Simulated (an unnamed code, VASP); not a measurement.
One calculation of BaZn2H6, two programs

```
Ba Zn H
1.0
     0.00000    4.64959    4.64959
     4.64959    0.00000    4.64959
     4.64959    4.64959    0.00000
Ba Zn H
1 2 6
Cartesian
  4.6496 4.6496 4.6496
  2.3248 2.3248 2.3248
  6.9744 6.9744 6.9744
  7.8193 4.6496 4.6496
  1.4799 4.6496 4.6496
  4.6496 7.8193 4.6496
  4.6496 1.4799 4.6496
  4.6496 4.6496 7.8193
  4.6496 4.6496 1.4799
```

Alike in both runs: task relaxation of cell and atoms; functional PBE; k mesh 4 × 4 × 4; occupations gaussian, width 0.1 eV; no spin polarisation.

|  | VASP | unnamed code |
| --- | --- | --- |
| version | VASP 6.6.1 | unnamed code |
| potentials or method | VASP PAW PBE potentials, release 64 (Ba_sv, Zn, H), cutoff 600 eV | scalar-relativistic, plane waves, PAW |
| valence electrons in the cell | 40 | 40 |

VASP gave:

| Item | Value |
| --- | --- |
| gap on the k mesh at the Fermi level, each at its own relaxed structure (eV) | none |
| relaxed volume (Å³/atom) | 13.00 |
| relaxed length of the cell vector where the two differ most in proportion (Å) | 5.489 |

Estimate the unnamed code's values.

gap on the k mesh at the Fermi level, each at its own relaxed structure (eV): none; relaxed volume (Å³/atom): 12.91; relaxed length of the cell vector where the two differ most in proportion (Å): 5.478.

A gap of «none» marks a metal or a gap that the smearing closes.

Spin-orbit coupling is off throughout. Noted on VASP's run: the volume moved by over 15 %.

Run times:

|  | VASP | unnamed code |
| --- | --- | --- |
| wall time | not given | 29 s |
| run on | 1 core | 1 thread |
| processor | Intel Xeon 6975P-C (Granite Rapids) | Arm Neoverse V1 |
| launch command | `mpirun -np 1 vasp_std > vasp.out` | `dft run input.yaml --threads 1 --pin off --max-ram 2048MiB --backend cpu --events-out ev --progress --plain --runs-dir out` |

Each time is that of a single run on a host shared with other jobs, which can slow it. The unnamed code's time covers its whole relaxation, of 8 steps. The unnamed code was a development build.
